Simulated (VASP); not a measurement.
# ZrC (Fm-3m) in VASP: notebook

Runs on ZrC. Level: r2SCAN. Tasks: single point.

All numbers are computed with VASP 6.6.1; they aren't measurements. Logs are shortened: lines on timing, memory, paths and dates and some standing lists are left out, and cuts for length are marked.

## 1. The cell of the first run

The structure is cubic, space group Fm-3m (No. 225). Conventional cell: a = 4.730 Å, b = 4.730 Å, c = 4.730 Å, α = 90.00°, β = 90.00°, γ = 90.00°. Within 3.1 Å of Zr (site symmetry m-3m) lie 6 C at 2.37 Å. Within 3.1 Å of C (site symmetry m-3m) lie 6 Zr at 2.37 Å.

## 2. Single point, r2SCAN

POSCAR

```
ZrC
1.0
    0.0000000000      2.3650000000      2.3650000000
    2.3650000000      0.0000000000      2.3650000000
    2.3650000000      2.3650000000      0.0000000000
Zr C
1 1
Direct
    0.5000000000      0.5000000000      0.5000000000
    0.0000000000      0.0000000000      0.0000000000
```

INCAR.step1

```
  ALGO = Normal
  EDIFF = 1E-4
  ENCUT = 520
  GGA = PE
  ISMEAR = 0
  LASPH = T
  LCHARG = F
  LREAL = F
  LWAVE = T
  NBANDS = 15
  NELM = 100
  PREC = Accurate
  SIGMA = 0.1
```

INCAR.step2

```
  ALGO = Normal
  EDIFF = 1E-6
  ENCUT = 520
  ISIF = 2
  ISMEAR = 0
  ISTART = 1
  LASPH = T
  LCHARG = F
  LMIXTAU = T
  LREAL = F
  LWAVE = F
  METAGGA = R2SCAN
  NBANDS = 15
  NELM = 100
  PREC = Accurate
  SIGMA = 0.1
```

KPOINTS

```
k-points
0
Gamma
  6 6 6
```

Potentials or basis: VASP PAW PBE potentials, release 64 (Zr_sv, C).

The run is started by

```sh
> cat potpaw_PBE.64/Zr_sv/POTCAR potpaw_PBE.64/C/POTCAR > POTCAR
> cp INCAR.step1 INCAR
> mpirun -np 1 vasp_std > vasp.out
> cp INCAR.step2 INCAR
> mpirun -np 1 vasp_std > vasp.out
```

OUTCAR:

```text
EDIFF = 1E-6
   ENCUT = 520
   ISIF = 2
   ISMEAR = 0
   ISTART = 1
   LASPH = T
   LREAL = F
   METAGGA = R2SCAN
   NELM = 100
   PREC = Accurate

 ion  position               nearest neighbor table
   1  0.500  0.500  0.500-   2 2.37   2 2.37   2 2.37   2 2.37   2 2.37   2 2.37
   2  0.000  0.000  0.000-   1 2.37   1 2.37   1 2.37   1 2.37   1 2.37   1 2.37

  LATTYP: Found a face centered cubic cell.
 ALAT       =     4.7300000000

  Lattice vectors:

 A1 = (   0.0000000000,   2.3650000000,   2.3650000000)
 A2 = (   2.3650000000,   0.0000000000,   2.3650000000)
 A3 = (   2.3650000000,   2.3650000000,   0.0000000000)

Analysis of symmetry for initial positions (statically):
=====================================================================
 Subroutine PRICEL returns:
 Original cell was already a primitive cell.

 Routine SETGRP: Setting up the symmetry group for a
 face centered cubic supercell.

 Subroutine GETGRP returns: Found 48 space group operations
 (whereof 48 operations were pure point group operations)
 out of a pool of 48 trial point group operations.

The static configuration has the point symmetry O_h .

Analysis of symmetry for dynamics (positions and initial velocities):
=====================================================================
 Subroutine PRICEL returns:
 Original cell was already a primitive cell.

 Routine SETGRP: Setting up the symmetry group for a
 face centered cubic supercell.

 Subroutine GETGRP returns: Found 48 space group operations
 (whereof 48 operations were pure point group operations)
 out of a pool of 48 trial point group operations.

The dynamic configuration has the point symmetry O_h .

 Subroutine INISYM returns: Found 48 space group operations
 (whereof 48 operations are pure point group operations),
 and found     1 'primitive' translations

----------------------------------------------------------------------------------------

                                     Primitive cell

  volume of cell :      26.4560

  direct lattice vectors                    reciprocal lattice vectors
     0.000000000  2.365000000  2.365000000    -0.211416490  0.211416490  0.211416490
     2.365000000  0.000000000  2.365000000     0.211416490 -0.211416490  0.211416490
     2.365000000  2.365000000  0.000000000     0.211416490  0.211416490 -0.211416490

  length of vectors
     3.344615075  3.344615075  3.344615075     0.366184103  0.366184103  0.366184103

  position of ions in fractional coordinates (direct lattice)
     0.500000000  0.500000000  0.500000000
     0.000000000  0.000000000  0.000000000

  ion indices of the primitive-cell ions
   primitive index   ion index
                 1           1
                 2           2

----------------------------------------------------------------------------------------

 KPOINTS: k-points

Automatic generation of k-mesh.
 Grid dimensions read from file:
 generate k-points for:    6    6    6

 Generating k-lattice:

  Cartesian coordinates                     Fractional coordinates (reciprocal lattice)
    -0.035236082  0.035236082  0.035236082     0.166666667  0.000000000  0.000000000
     0.035236082 -0.035236082  0.035236082     0.000000000  0.166666667  0.000000000
     0.035236082  0.035236082 -0.035236082     0.000000000  0.000000000  0.166666667

  Length of vectors
     0.061030684  0.061030684  0.061030684

  Shift w.r.t. Gamma in fractional coordinates (k-lattice)
     0.000000000  0.000000000  0.000000000

 Subroutine IBZKPT returns following result:
 ===========================================

 Found     16 irreducible k-points:

 Following reciprocal coordinates:
            Coordinates               Weight
  0.000000  0.000000  0.000000      1.000000
  0.166667  0.000000  0.000000      8.000000
  0.333333  0.000000  0.000000      8.000000
  0.500000  0.000000  0.000000      4.000000
  0.166667  0.166667  0.000000      6.000000
  0.333333  0.166667  0.000000     24.000000
[... 8 lines left out ...]
 -0.333333  0.333333  0.166667     24.000000
 -0.333333  0.500000  0.166667     12.000000
   k-points           NKPTS =     16   k-points in BZ     NKDIM =     16   number of bands    NBANDS=     15
   number of dos      NEDOS =    301   number of ions     NIONS =      2
   total plane-waves  NPLWV =  21952
   dimension x,y,z NGX =    28 NGY =   28 NGZ =   28
   dimension x,y,z NGXF=    56 NGYF=   56 NGZF=   56
   ions per type =               1   1
   NGX,Y,Z   is equivalent  to a cutoff of  13.92, 13.92, 13.92 a.u.
   NGXF,Y,Z  is equivalent  to a cutoff of  27.84, 27.84, 27.84 a.u.
 SYSTEM =  unknown system
   PREC   = accura    normal or accurate (medium, high low for compatibility)
   ISTART =      1    job   : 0-new  1-cont  2-samecut
   ICHARG =      0    charge: 1-file 2-atom 10-const
   ISPIN  =      1    spin polarized calculation?
   LNONCOLLINEAR =      F non collinear calculations
   LSORBIT =      F    spin-orbit coupling
   LASPH  =      T    aspherical Exc in radial PAW
   ENCUT  =  520.0 eV  38.22 Ry    6.18 a.u.   6.22  6.22  6.22*2*pi/ulx,y,z
   NELM   =    100;   NELMIN=  2; NELMDL=  0     # of ELM steps
   EDIFF  = 0.1E-05   stopping-criterion for ELM
   LREAL  =      F    real-space projection
   EDIFFG = 0.1E-04   stopping-criterion for IOM
   NSW    =      0    number of steps for IOM
   IBRION =     -1    ionic relax: 0-MD 1-quasi-New 2-CG
   NFREE  =      0    steps in history (QN), initial steepest desc. (CG)
   ISIF   =      2    stress and relaxation
   ISYM   =      2    0-nonsym 1-usesym 2-fastsym
   POTIM  = 0.5000    time-step for ionic-motion
   TEBEG  =    0.0;   TEEND  =   0.0 temperature during run
   PSTRESS=    0.0 pullay stress
   NELECT =      16.0000    total number of electrons
   NUPDOWN=      -1.0000    fix difference up-down
   EMIN   =  10.00;   EMAX   =-10.00  energy-range for DOS
   EFERMI =   0.00;   METHOD = LEGACY
   ISMEAR =     0;   SIGMA  =   0.10  broadening in eV -4-tet -1-fermi 0-gaus
   EFERMI_NEDOS =   21; number of points for ismear=-14 and -15
   IALGO  =     38    algorithm
   IMIX   =      4    mixing-type and parameters
     AMIX     =   0.40;   BMIX     =  1.00
     AMIX_MAG =   1.60;   BMIX_MAG =  1.00
  volume/ion in A,a.u.               =      13.23        89.27
  Fermi-wavevector in a.u.,A,eV,Ry     =   1.384439  2.616209 26.077880  1.916670
  Thomas-Fermi vector in A             =   2.508943
   LORBIT       =      0    0 simple, 1 ext, 2 COOP (PROOUT), +10 PAW based schemes
   METAGGA = R2SCAN    functional components
   LHFCALC =     F    Hartree Fock is set to
   AEXX    =    0.0000 exact exchange contribution
   IVDW    =     0    specifies the selected vdW correction
   LEPSILON=     F    determine dielectric tensor
   LRPA    =     F    only Hartree local field effects (RPA)
 non-spin polarized calculation
 Gauss-broadening in eV      SIGMA  =   0.10
  energy-cutoff  :      520.00
  volume of cell :       26.46
 maximum number of plane-waves:       725
 NGX is ok and might be reduce to    28

 number of electron      16.0000000 magnetization

 Free energy of the ion-electron system (eV)
  ---------------------------------------------------
  ext. energy  EPLUGINS =         0.00000000
  ---------------------------------------------------
  free energy    TOTEN  =       -34.71521527 eV

  energy without entropy =      -34.71392940  energy(sigma->0) =      -34.71457233

 E-fermi :   9.3242     XC(G=0): -12.8375

 val. band max:        9.1980033971   @ k =   0.1667   0.1667   0.0000
 cond. band min:       9.4236739158   @ k =   0.5000   0.5000   0.0000
 fundamental gap:      0.2256705187
 Fermi energy:         9.3241991633

 k-point     1 :       0.0000    0.0000    0.0000
  band No.  band energies     occupation
      1     -40.4684      2.00000
      2     -17.4822      2.00000
      3     -17.4822      2.00000
      4     -17.4822      2.00000
      5      -2.5315      2.00000
      6      10.3581      0.00000
      7      10.3581      0.00000
      8      10.3581      0.00000
      9      10.7380      0.00000
     10      10.7380      0.00000
     11      10.7380      0.00000
     12      12.3413      0.00000
     13      12.3413      0.00000
     14      17.1672      0.00000
     15      20.5352      0.00000

 k-point     2 :       0.1667    0.0000    0.0000
  band No.  band energies     occupation
      1     -40.4441      2.00000
      2     -17.7011      2.00000
      3     -17.5006      2.00000
      4     -17.5006      2.00000
      5      -1.9318      2.00000
      6       7.9920      2.00000
      7       8.5033      2.00000
      8       8.5033      2.00000
      9      11.4962      0.00000
     10      11.4962      0.00000
     11      11.9103      0.00000
     12      14.7398      0.00000
     13      14.7398      0.00000
     14      18.3441      0.00000
     15      22.0204      0.00000

 k-point     3 :       0.3333    0.0000    0.0000
  band No.  band energies     occupation
      1     -40.3951      2.00000
      2     -18.1139      2.00000
      3     -17.5370      2.00000
      4     -17.5370      2.00000
      5      -0.5212      2.00000
      6       5.3934      2.00000
      7       6.9365      2.00000
      8       6.9365      2.00000
      9      13.0487      0.00000
     10      13.0487      0.00000
     11      13.1632      0.00000
     12      18.0341      0.00000
     13      18.0341      0.00000
     14      18.6499      0.00000
     15      23.9078      0.00000
[... 199 lines left out ...]
 k-point    15 :      -0.3333    0.3333    0.1667
  band No.  band energies     occupation
      1     -40.3462      2.00000
      2     -18.0960      2.00000
      3     -17.8690      2.00000
      4     -17.6811      2.00000
      5      -0.4430      2.00000
      6       5.7058      2.00000
      7       6.9327      2.00000
      8       7.1393      2.00000
      9      12.8938      0.00000
     10      13.0898      0.00000
     11      15.1053      0.00000
     12      17.1914      0.00000
     13      17.6350      0.00000
     14      21.4544      0.00000
     15      23.8019      0.00000

 k-point    16 :      -0.3333    0.5000    0.1667
  band No.  band energies     occupation
      1     -40.3382      2.00000
      2     -18.0756      2.00000
      3     -17.8624      2.00000
      4     -17.7717      2.00000
      5      -0.8949      2.00000
      6       7.0443      2.00000
      7       7.1640      2.00000
      8       7.2529      2.00000
      9      11.4173      0.00000
     10      14.2547      0.00000
     11      15.2851      0.00000
     12      15.8312      0.00000
     13      17.1873      0.00000
     14      22.5035      0.00000
     15      22.5624      0.00000

------------------------ aborting loop because EDIFF is reached ----------------------------------------

  FORCE on cell =-STRESS in cart. coord.  units (eV):
  Direction    XX          YY          ZZ          XY          YZ          ZX
  --------------------------------------------------------------------------------------
  -------------------------------------------------------------------------------------
  Total       -0.4027523     -0.4027523     -0.4027523      0.0000000      0.0000000      0.0000000
  in kB      -24.3907501    -24.3907501    -24.3907501      0.0000000      0.0000000      0.0000000
  external PRESSURE =     -24.3907501 kB  Pullay stress =       0.0000000 kB

 VOLUME and BASIS-vectors are now :
 -----------------------------------------------------------------------------
  energy-cutoff  :      520.00
  volume of cell :       26.46
      direct lattice vectors                 reciprocal lattice vectors
     0.000000000  2.365000000  2.365000000    -0.211416490  0.211416490  0.211416490
     2.365000000  0.000000000  2.365000000     0.211416490 -0.211416490  0.211416490
     2.365000000  2.365000000  0.000000000     0.211416490  0.211416490 -0.211416490

 POSITION                                       TOTAL-FORCE (eV/Angst)
 -----------------------------------------------------------------------------------
      2.36500      2.36500      2.36500         0.000000      0.000000      0.000000
      0.00000      0.00000      0.00000        -0.000000     -0.000000      0.000000
 -----------------------------------------------------------------------------------
    total drift:                                0.000000      0.000000      0.000000

  FREE ENERGIE OF THE ION-ELECTRON SYSTEM (eV)
  ---------------------------------------------------
  free  energy   TOTEN  =       -34.7152152732 eV

  energy  without entropy=      -34.7139293958  energy(sigma->0) =      -34.71457233
```

It took 19 s on 1 thread of Intel Xeon 8481C, shared host; peak memory 0.17 GiB.

Results:

| Item | Value |
| --- | --- |
| Free energy | -34.7152 eV |
| Pressure | -2.4 GPa |
| Band gap on the k mesh | zero (bands 8 and 9 overlap by 1.23 eV) |

Caveat: the k points lie up to 0.38 Å⁻¹ apart, too coarse for converged energies and pressures of a metal; the PAW data sets were made with another functional, which shifts forces and pressure a little.

## 3. Single point, r2SCAN (12.29 Å³/atom)

This run uses another cell than the first one, of 12.29 Å³/atom.

POSCAR

```
ZrC
1.0
    0.0000000000      2.3077821937      2.3077821937
    2.3077821937      0.0000000000      2.3077821937
    2.3077821937      2.3077821937      0.0000000000
Zr C
1 1
Direct
    0.5000000000      0.5000000000      0.5000000000
    0.0000000000      0.0000000000      0.0000000000
```

INCAR.step1

```
PREC = Accurate ; ENCUT = 520
ISMEAR = 0 ; SIGMA = 0.1
LREAL = False ; LASPH = True
NELM = 80 ; NBANDS = 15
GGA = PE ; ALGO = Normal
EDIFF = 1E-4 ; LWAVE = True
LCHARG = False
```

INCAR.step2

```
PREC = Accurate ; ENCUT = 520
EDIFF = 1E-6 ; ISMEAR = 0
SIGMA = 0.1 ; LREAL = False
LASPH = True ; NELM = 80
ALGO = Normal ; ISIF = 2
LWAVE = False ; LCHARG = False
METAGGA = R2SCAN ; LMIXTAU = True
NBANDS = 15 ; ISTART = 1
```

KPOINTS

```
Automatic mesh
0
Gamma
  16 16 16
```

Potentials or basis: VASP PAW PBE potentials, release 64 (Zr_sv, C).

The run is started by

```sh
> cat potpaw_PBE.64/Zr_sv/POTCAR potpaw_PBE.64/C/POTCAR > POTCAR
> cp INCAR.step1 INCAR
> mpirun -np 1 vasp_std > vasp.out
> cp INCAR.step2 INCAR
> mpirun -np 1 vasp_std > vasp.out
```

It took 50 s on 1 thread of Intel Xeon 8481C, shared host; peak memory 0.19 GiB.

The run converged. Its results:

```yaml
Free_energy: -34.6476 eV
Pressure: 16.3 GPa
Band_gap_on_the_k_mesh: zero (bands 8 and 9 overlap by 1.34 eV)
```

Levels at points of the mesh, in eV from the Fermi level:
```csv
k point,band 4,band 5,band 6,band 7,band 8,band 9,band 10,band 11,band 12,band 13
"(0.00, 0.00, 0.00)",-26.57,-12.23,0.93,0.93,0.93,1.33,1.33,1.33,3.13,3.13
"(0.50, 0.00, 0.00)",-26.66,-8.84,-5.70,-3.31,-3.31,5.12,5.12,6.07,7.22,11.35
"(0.50, 0.50, 0.00)",-26.92,-11.16,-2.11,-1.83,0.07,0.07,4.92,6.39,6.39,9.04
```

Caveat: the cell stands under pressure; the PAW data sets were made with another functional, which shifts forces and pressure a little.

## 4. Single point, r2SCAN (12.68 Å³/atom)

This run uses another cell than the first one, of 12.68 Å³/atom.

POSCAR

```
ZrC
1.0
    0.0000000000      2.3320764232      2.3320764232
    2.3320764232      0.0000000000      2.3320764232
    2.3320764232      2.3320764232      0.0000000000
Zr C
1 1
Direct
    0.5000000000      0.5000000000      0.5000000000
    0.0000000000      0.0000000000      0.0000000000
```

INCAR.step1

```
SYSTEM = ZrC
PREC = Accurate
ENCUT = 520
ISMEAR = 0
SIGMA = 0.1
LREAL = .FALSE.
LASPH = .TRUE.
NELM = 60
NBANDS = 15
GGA = PE
ALGO = Normal
EDIFF = 1E-4
LWAVE = .TRUE.
LCHARG = .FALSE.
```

INCAR.step2

```
SYSTEM = ZrC
PREC = Accurate
ENCUT = 520
EDIFF = 1E-6
ISMEAR = 0
SIGMA = 0.1
LREAL = .FALSE.
LASPH = .TRUE.
NELM = 60
ALGO = Normal
ISIF = 2
LWAVE = .FALSE.
LCHARG = .FALSE.
METAGGA = R2SCAN
LMIXTAU = .TRUE.
NBANDS = 15
ISTART = 1
```

KPOINTS

```
regular mesh
0
G
  16 16 16
  0 0 0
```

The run is started by

```sh
> cat potpaw_PBE.64/Zr_sv/POTCAR potpaw_PBE.64/C/POTCAR > POTCAR
> cp INCAR.step1 INCAR
> mpirun -np 1 vasp_std > vasp.out
> cp INCAR.step2 INCAR
> mpirun -np 1 vasp_std > vasp.out
```

Wall time 2.2 min (1 thread of Intel Xeon 8481C, shared host); peak memory 0.21 GiB.

The run converged. Its results:

```
Free energy            : -34.7060 eV
Pressure               : 7.6 GPa
Band gap on the k mesh : zero (bands 8 and 9 overlap by 1.34 eV)
```

Levels at points of the mesh, in eV from the Fermi level:
```tsv
k point	band 6	band 7	band 8	band 9	band 10	band 11
(0.00, 0.00, 0.00)	0.92	0.92	0.92	1.32	1.32	1.32
(0.50, 0.00, 0.00)	-5.57	-3.19	-3.19	4.94	4.94	5.86
(0.50, 0.50, 0.00)	-2.17	-1.72	0.03	0.03	4.74	6.15
```

Caveat: the cell stands under pressure; the PAW data sets were made with another functional, which shifts forces and pressure a little.

## 5. Summary

```csv
cell,k mesh,gap on the mesh (eV),pressure (GPa)
"a = 3.345 Å, angles 60.0°, 2 atoms",6 × 6 × 6,none,-2.4
"a = 3.264 Å, angles 60.0°, 2 atoms",16 × 16 × 16,none,16.3
"a = 3.298 Å, angles 60.0°, 2 atoms",16 × 16 × 16,none,7.6
```

Alike in all rows: task single point; level r2SCAN; potentials or basis VASP PAW PBE potentials, release 64 (Zr_sv, C); no spin polarisation; cutoff (eV) 520; smearing gaussian 0.1 eV.

Caveats: some runs use coarse meshes; the PAW data sets were made with another functional, which shifts forces and pressure a little; the cell stands under pressure (at least some runs).

Absolute energies hang on the potentials; compare differences alone.

The gap in the log of VASP goes by the Fermi energy; the results here count the filled bands.